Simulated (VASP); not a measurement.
CaO:

```
Ca O
1.0
     3.98103    0.00000    0.00000
    -1.99051    3.44767    0.00000
     0.00000    0.00000    4.77012
Ca O
2 2
Direct
  0.33333 0.66667 0.25000
  0.66667 0.33333 0.75000
  0.66667 0.33333 0.25000
  0.33333 0.66667 0.75000
```

Base run:

```yaml
Program: VASP 6.6.1
Functional: r2SCAN0
Potentials_or_basis: VASP PAW PBE potentials, release 64 (Ca_sv, O)
Cutoff: 520 eV
k_mesh: 6 × 6 × 4
Occupations: gaussian, width 0.01 eV
Spin: no spin polarisation
```

Its results: band gap on the k mesh 5.52 eV; pressure 0.1 GPa.

Q: The run is repeated on the same cell with these changes: functional from r2SCAN0 to PBE0. What comes out?

A: Band gap on the k mesh 5.27 eV; pressure 0.7 GPa.

Caveats: the PAW data sets were made with another functional, which shifts forces and pressure a little.

Cost: of two timed runs behind this (inputs of 4 atoms), the shorter took 36 min of wall time and the longer 41 min, on 4 MPI ranks of Intel Xeon Platinum 8488C (Sapphire Rapids). The hosts were shared with other jobs, which can slow a run.
